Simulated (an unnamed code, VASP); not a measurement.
# Ti3H: VASP beside the unnamed code

```
Ti H
1.0
     4.60374    0.00000    0.00000
    -2.30187    3.98696    0.00000
     0.00000    0.00000   22.49682
Ti H
6 2
Direct
  0.66667 0.33333 0.17780
  0.33333 0.66667 0.21957
  0.00000 0.00000 0.26135
  0.66667 0.33333 0.29805
  0.33333 0.66667 0.33046
  0.00000 0.00000 0.37769
  0.28630 0.71370 0.41192
  0.38036 0.61964 0.41192
```

Alike in both runs: task single point; functional PBE; k mesh 6 × 6 × 1; occupations gaussian, width 0.1 eV; no spin polarisation.

|  | VASP | unnamed code |
| --- | --- | --- |
| version | VASP 6.6.1 | unnamed code |
| potentials or method | VASP PAW PBE potentials, release 64 (Ti_sv, H) | scalar-relativistic, plane waves, PAW |
| plane-wave cutoff (eV) | 520 | 420 |
| valence electrons in the cell | 74 | 74 |

VASP gave:

| Property | Result |
| --- | --- |
| gap on the k mesh at the Fermi level (eV) | none |
| rms of the force components (eV/Å) | 0.963 |

Problem. What did the unnamed code give for the same quantities?

Solution. gap on the k mesh at the Fermi level (eV): none; rms of the force components (eV/Å): 0.970.

Atom by atom the forces differ by 0.010 eV/Å (rms over components). A gap of «none» marks a metal or a gap that the smearing closes.

How long it took:

|  | VASP | unnamed code |
| --- | --- | --- |
| wall time | not given | 33 s |
| run on | 1 core | 1 thread |
| processor | Intel Xeon Platinum 8488C (Sapphire Rapids) | Intel Xeon Platinum 8488C (Sapphire Rapids) |
| launch command | `mpirun -np 1 vasp_std > vasp.out` | `dft run input.yaml --threads 1 --pin off --max-ram 3072MiB --backend cpu --events-out ev --progress --plain --runs-dir out` |

Each run was timed once on a shared host, so it is rough. A time includes anything else that the run computed. The unnamed code was a development build. These times show the scale of the cost.
